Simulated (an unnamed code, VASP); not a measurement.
**One calculation of Pb, two programs**

Contents of INCAR:

```
SYSTEM = Pb
ALGO = Fast
EDIFF = 1E-6
ENCUT = 520
GGA = CA
ISIF = 2
ISMEAR = 0
LASPH = .True.
LCHARG = .False.
LREAL = .False.
LWAVE = .False.
NBANDS = 21
NELM = 100
PREC = Accurate
SIGMA = 0.15
```

File KPOINTS:

```
k-points
0
Gamma
  12 12 12
  0 0 0
```

Contents of POSCAR:

```
Pb
1.0
    0.0000000000      3.5765600577      3.4390000555
    3.3014400533      0.0000000000      3.4390000555
    3.3014400533      3.5765600577      0.0000000000
Pb
2
Direct
    0.5000000000      0.5000000000      0.5000000000
    0.7500000000      0.7500000000      0.7500000000
```

Input for the unnamed code:

```yaml
crystal:
  lattice:
    - [0.0, 3.5765600577, 3.4390000555]
    - [3.3014400533, 0.0, 3.4390000555]
    - [3.3014400533, 3.5765600577, 0.0]
  atoms:
    - { symbol: Pb, position: [0.5, 0.5, 0.5] }
    - { symbol: Pb, position: [0.75, 0.75, 0.75] }
basis:
  ecutwfc: 420
kpoints:
  mp_grid: { grid: [12, 12, 12] }
hamiltonian:
  xc: lda
scf:
  occupations: { method: gaussian, width: 0.15 }
output:
  forces: true
  stress: true
  eigenvalues: true
```

Change from the starting cell: strain -0.0400 x Voigt [1, -1, 0, 0, 0, 0], atoms carried along.

Alike in both runs: task single point; functional LDA; k mesh 12 × 12 × 12; occupations gaussian, width 0.15 eV; no spin polarisation.

|  | VASP | unnamed code |
| --- | --- | --- |
| version | VASP 6.6.1 | unnamed code |
| potentials or method | VASP PAW LDA potentials, release 64 (Pb_d) | scalar-relativistic, plane waves, PAW |
| plane-wave cutoff (eV) | 520 | 420 |
| valence electrons in the cell | 28 | 28 |

```csv
,VASP,unnamed code,unnamed code less VASP
gap on the k mesh at the Fermi level (eV),none,none,-
pressure (GPa),-0.7,-0.7,-0.04
"traceless stress, the component that is largest in VASP (GPa)",-0.49,-0.49,+0.005
```

LDA's correlation is that of Perdew and Zunger in VASP and of Perdew and Wang (1992) in the unnamed code. A gap of «none» marks a metal or a gap that the smearing closes.

Neither program's run includes spin-orbit coupling.

How long it took:

|  | unnamed code | VASP |
| --- | --- | --- |
| wall time | 30 s | not given |
| run on | 1 thread | 1 core |
| processor | not recorded | Intel Xeon Platinum 8488C (Sapphire Rapids) |
| launch command | `dft run input.yaml --threads 1 --pin off --max-ram 1228MiB --backend cpu --events-out ev --progress --plain --runs-dir out` | `mpirun -np 1 vasp_std > vasp.out` |

Each time is that of a single run on a host shared with other jobs, which can slow it. A time includes anything else that the run computed. The unnamed code was a development build.
